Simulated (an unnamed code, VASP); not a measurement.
## LiBr in VASP and in the unnamed code

Contents of INCAR:

```
SYSTEM = LiBr
PREC = Accurate
ENCUT = 750
EDIFF = 1E-6
ISMEAR = 0
SIGMA = 0.01
LREAL = .False.
LASPH = .True.
NELM = 120
ALGO = Normal
ISIF = 2
LWAVE = .False.
LCHARG = .False.
GGA = PE
NBANDS = 12
GGA_COMPAT = .False.
```

KPOINTS

```
regular mesh
0
Gamma
  3 3 3
  0 0 0
```

POSCAR

```
LiBr
1.0
    0.0000000000      2.7506500000      2.7506500000
    2.7506500000      0.0000000000      2.7506500000
    2.7506500000      2.7506500000      0.0000000000
Li Br
1 1
Direct
    0.0325898195      0.0045465591     -0.0009289173
    0.4971694441      0.4996051102      0.5000806834
```

Input for the unnamed code:

```yaml
crystal:
  lattice:
    - [0.0, 2.75065, 2.75065]
    - [2.75065, 0.0, 2.75065]
    - [2.75065, 2.75065, 0.0]
  atoms:
    - { symbol: Li, position: [0.03258981954827698, 0.004546559136551814, -0.0009289172890535993] }
    - { symbol: Br, position: [0.49716944405605107, 0.49960511021717907, 0.5000806833541774] }
basis:
  ecutwfc: 450.0
kpoints:
  mp_grid:
    grid: [3, 3, 3]
hamiltonian:
  xc: pbe
scf:
  occupations:
    method: fixed
output:
  forces: true
```

Alike in both runs: task single point; functional PBE; k mesh 3 × 3 × 3; no spin polarisation.

|  | VASP | unnamed code |
| --- | --- | --- |
| version | VASP 6.6.1 | unnamed code |
| potentials or method | VASP PAW PBE potentials, release 64 (Li_sv, Br), cutoff 750 eV | plane waves, PAW |
| occupations | gaussian, width 0.01 eV | fixed |
| valence electrons in the cell | 10 | 10 |

|  | VASP | unnamed code | unnamed code less VASP |
| --- | --- | --- | --- |
| rms of the force components (eV/Å) | 0.039 | 0.039 | +0.0003 |

Atom by atom the forces differ by 0.000 eV/Å (rms over components).

The k mesh is coarse, so the values compare programs but aren't converged.
